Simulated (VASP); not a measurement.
# S (R-3m) in VASP: notebook

Runs on S. Level: LDA. Tasks: single point.

All numbers are computed with VASP 6.6.1; they aren't measurements. Logs are shortened: lines on timing, memory, paths and dates and some standing lists are left out, and cuts for length are marked.

## 1. The cell of the first run

Symmetry: R-3m, No. 166, trigonal system. The conventional cell has a = 3.352 Å, b = 3.352 Å, c = 2.648 Å, α = 90.00°, β = 90.00°, γ = 120.00°. Within 2.8 Å of S (site symmetry -3m) lie 14 S at 2.13 to 2.65 Å.

## 2. Single point, LDA

The input, INCAR:

```
SYSTEM = S
PREC = Accurate ; ENCUT = 500
EDIFF = 1E-6 ; ISMEAR = 0
SIGMA = 0.1 ; LREAL = .FALSE.
LASPH = .TRUE. ; NELM = 120
ALGO = Normal ; ISIF = 2
LWAVE = .FALSE. ; LCHARG = .FALSE.
GGA = CA ; NBANDS = 9
GGA_COMPAT = .FALSE.
```

The input, KPOINTS:

```
regular mesh
0
G
  21 21 21
  0 0 0
```

The input, POSCAR:

```
S
1.0
    1.6759254588      0.9675960148      0.8825206766
   -1.6759254588      0.9675960148      0.8825206766
    0.0000000000     -1.9351920295      0.8825206767
S
1
Direct
    0.0000000000      0.0000000000      0.0000000000
```

Potentials or basis: VASP PAW LDA potentials, release 64 (S).

Started as:

```sh
$ cat potpaw_LDA.64/S/POTCAR > POTCAR
$ mpirun -np 1 vasp_std > vasp.out
```

OUTCAR:

```text
SYSTEM = S
   PREC = Accurate
   ENCUT = 500
   EDIFF = 1E-6
   ISMEAR = 0
   LREAL = .FALSE.
   LASPH = .TRUE.
   NELM = 120
   ISIF = 2
   GGA = CA

 ion  position               nearest neighbor table
   1  0.000  0.000  0.000-

  LATTYP: Found a trigonal (rhomboedric) cell.
 ALAT       =     2.1269252305
 COS(alpha) =    -0.2417522232

  Lattice vectors:

 A1 = (   1.6759254588,   0.9675960148,   0.8825206766)
 A2 = (  -1.6759254588,   0.9675960148,   0.8825206766)
 A3 = (   0.0000000000,  -1.9351920295,   0.8825206767)

Analysis of symmetry for initial positions (statically):
=====================================================================
 Subroutine PRICEL returns:
 Original cell was already a primitive cell.

 Routine SETGRP: Setting up the symmetry group for a
 trigonal (rhombohedral) supercell.

 Subroutine GETGRP returns: Found 12 space group operations
 (whereof 12 operations were pure point group operations)
 out of a pool of 12 trial point group operations.

The static configuration has the point symmetry D_3d.

Analysis of symmetry for dynamics (positions and initial velocities):
=====================================================================
 Subroutine PRICEL returns:
 Original cell was already a primitive cell.

 Routine SETGRP: Setting up the symmetry group for a
 trigonal (rhombohedral) supercell.

 Subroutine GETGRP returns: Found 12 space group operations
 (whereof 12 operations were pure point group operations)
 out of a pool of 12 trial point group operations.

The dynamic configuration has the point symmetry D_3d.

 Subroutine INISYM returns: Found 12 space group operations
 (whereof 12 operations are pure point group operations),
 and found     1 'primitive' translations

----------------------------------------------------------------------------------------

                                     Primitive cell

  volume of cell :       8.5867

  direct lattice vectors                    reciprocal lattice vectors
     1.675925459  0.967596015  0.882520677     0.298342625  0.172248195  0.377705976
    -1.675925459  0.967596015  0.882520677    -0.298342625  0.172248195  0.377705976
     0.000000000 -1.935192030  0.882520677     0.000000000 -0.344496389  0.377705976

  length of vectors
     2.126925230  2.126925230  2.126925230     0.511213817  0.511213817  0.511213817

[... 72 lines left out ...]
   ISPIN  =      1    spin polarized calculation?
   LNONCOLLINEAR =      F non collinear calculations
   LSORBIT =      F    spin-orbit coupling
   LASPH  =      T    aspherical Exc in radial PAW
   ENCUT  =  500.0 eV  36.75 Ry    6.06 a.u.   3.88  3.88  3.88*2*pi/ulx,y,z
   NELM   =    120;   NELMIN=  2; NELMDL= -5     # of ELM steps
   EDIFF  = 0.1E-05   stopping-criterion for ELM
   LREAL  =      F    real-space projection
[... 7 lines left out ...]
   TEBEG  =    0.0;   TEEND  =   0.0 temperature during run
   PSTRESS=    0.0 pullay stress
   NELECT =       6.0000    total number of electrons
   NUPDOWN=      -1.0000    fix difference up-down
   EMIN   =  10.00;   EMAX   =-10.00  energy-range for DOS
   EFERMI =   0.00;   METHOD = LEGACY
   ISMEAR =     0;   SIGMA  =   0.10  broadening in eV -4-tet -1-fermi 0-gaus
   EFERMI_NEDOS =   21; number of points for ismear=-14 and -15
   IALGO  =     38    algorithm
   IMIX   =      4    mixing-type and parameters
     AMIX     =   0.40;   BMIX     =  1.00
     AMIX_MAG =   1.60;   BMIX_MAG =  1.00
  volume/ion in A,a.u.               =       8.59        57.95
  Fermi-wavevector in a.u.,A,eV,Ry     =   1.452726  2.745253 28.713897  2.110412
  Thomas-Fermi vector in A             =   2.570074
   LORBIT       =      0    0 simple, 1 ext, 2 COOP (PROOUT), +10 PAW based schemes
   GGA     = CA    functional components
   LHFCALC =     F    Hartree Fock is set to
   AEXX    =    0.0000 exact exchange contribution
   IVDW    =     0    specifies the selected vdW correction
   LEPSILON=     F    determine dielectric tensor
   LRPA    =     F    only Hartree local field effects (RPA)
 non-spin polarized calculation
 Gauss-broadening in eV      SIGMA  =   0.10
  energy-cutoff  :      500.00
  volume of cell :        8.59
 maximum number of plane-waves:       226
   NGX =  7   NGY =  7   NGZ =  7

 number of electron       6.0000002 magnetization

 Free energy of the ion-electron system (eV)
  ---------------------------------------------------
  ext. energy  EPLUGINS =         0.00000000
  ---------------------------------------------------
  free energy    TOTEN  =        -2.09517709 eV

  energy without entropy =       -2.09389890  energy(sigma->0) =       -2.09453800

 E-fermi :  19.4026     XC(G=0): -14.2385

 val. band max:       19.4008873791   @ k =   0.4762   0.3333   0.1429
 cond. band min:      19.4432217059   @ k =  -0.3333   0.1905   0.0476
 fundamental gap:      0.0423343268
 Fermi energy:        19.4026421019

 k-point     1 :       0.0000    0.0000    0.0000
  band No.  band energies     occupation
      1      -6.3113      2.00000
      2      23.6365      0.00000
      3      26.8311      0.00000
      4      26.8311      0.00000
      5      27.5827      0.00000
      6      27.5827      0.00000
      7      35.2203      0.00000
      8      41.3560      0.00000
      9      41.3560      0.00000
[... 265 lines left out ...]
 k-point    24 :      -0.3810    0.0476    0.0000
  band No.  band energies     occupation
      1      -1.4883      2.00000
      2       8.2366      2.00000
      3      23.1680      0.00000
      4      25.7982      0.00000
      5      26.8329      0.00000
      6      31.1130      0.00000
      7      39.6354      0.00000
      8      41.6288      0.00000
      9      44.6065      0.00000

 [... further k-points ...]

------------------------ aborting loop because EDIFF is reached ----------------------------------------

  FORCE on cell =-STRESS in cart. coord.  units (eV):
  Direction    XX          YY          ZZ          XY          YZ          ZX
  --------------------------------------------------------------------------------------
  -------------------------------------------------------------------------------------
  Total        8.4828728      8.4828728      8.4700046      0.0000000      0.0000000     -0.0000000
  in kB     1582.8094326   1582.8094326   1580.4083702      0.0000000      0.0000000     -0.0000000
  external PRESSURE =    1582.0090785 kB  Pullay stress =       0.0000000 kB

 VOLUME and BASIS-vectors are now :
 -----------------------------------------------------------------------------
  energy-cutoff  :      500.00
  volume of cell :        8.59
      direct lattice vectors                 reciprocal lattice vectors
     1.675925459  0.967596015  0.882520677     0.298342625  0.172248195  0.377705976
    -1.675925459  0.967596015  0.882520677    -0.298342625  0.172248195  0.377705976
     0.000000000 -1.935192030  0.882520677     0.000000000 -0.344496389  0.377705976

 POSITION                                       TOTAL-FORCE (eV/Angst)
 -----------------------------------------------------------------------------------
      0.00000      0.00000      0.00000         0.000000     -0.000000      0.000000
 -----------------------------------------------------------------------------------
    total drift:                               -0.000000      0.000000     -0.000000

  FREE ENERGIE OF THE ION-ELECTRON SYSTEM (eV)
  ---------------------------------------------------
  free  energy   TOTEN  =        -2.0951770939 eV

  energy  without entropy=       -2.0938988968  energy(sigma->0) =       -2.09453800
```

Run time: 54 s. Hardware: 1 thread of Intel Xeon 8481C, shared host; peak memory 0.15 GiB.

Results:

```
Free energy            : -2.0952 eV
Pressure               : 158.2 GPa
Band gap on the k mesh : zero (bands 3 and 4 overlap by 14.35 eV)
```

Stress tensor (GPa, compression positive):
```
158.28   0.00   0.00
  0.00 158.28   0.00
  0.00   0.00 158.04
```

Levels at points of the mesh, in eV from the Fermi level:
```csv
k point,band 1,band 2,band 3,band 4,band 5,band 6
"(0.00, 0.00, 0.00)",-25.71,4.23,7.43,7.43,8.18,8.18
```

Caveat: the cell stands under pressure.

## 3. Single point, LDA

This run uses another cell than the first one, of 8.01 Å³/atom.

The input, INCAR:

```
PREC = Accurate
ENCUT = 500
EDIFF = 1E-6
ISMEAR = 0
SIGMA = 0.1
LREAL = F
LASPH = T
NELM = 120
ALGO = Normal
ISIF = 2
LWAVE = F
LCHARG = F
GGA = CA
NBANDS = 9
GGA_COMPAT = F
```

The input, KPOINTS:

```
Automatic mesh
0
Gamma
  9 9 9
```

The input, POSCAR:

```
S
1.0
    1.6385000000      0.9459884161      0.8613333333
   -1.6385000000      0.9459884161      0.8613333333
    0.0000000000     -1.8919768321      0.8613333333
S
1
Direct
    0.0000000000      0.0000000000      0.0000000000
```

Potentials or basis: VASP PAW LDA potentials, release 64 (S).

Started as:

```sh
$ cat potpaw_LDA.64/S/POTCAR > POTCAR
$ mpirun -np 1 vasp_std > vasp.out
```

Wall time 4.6 s (1 thread of Intel Xeon 8481C, shared host); peak memory 0.11 GiB.

Results (log left out):

| Property | Result |
| --- | --- |
| Free energy | -1.4215 eV |
| Pressure | 204.3 GPa |
| Band gap on the k mesh | zero (bands 3 and 4 overlap by 14.23 eV) |

Stress tensor (GPa, compression positive):
```
213.35   0.00   0.00
  0.00 213.35   0.00
  0.00   0.00 186.07
```

Levels at points of the mesh, in eV from the Fermi level:
```
           k point  band 1  band 2  band 3  band 4  band 5  band 6  band 7
(0.00, 0.00, 0.00)  -26.88    4.84    8.09    8.09    8.20    8.20   16.27
```

Caveat: the k points lie up to 0.37 Å⁻¹ apart, too coarse for converged energies and pressures of a metal.

The gap in the log of VASP goes by the Fermi energy; the results here count the filled bands.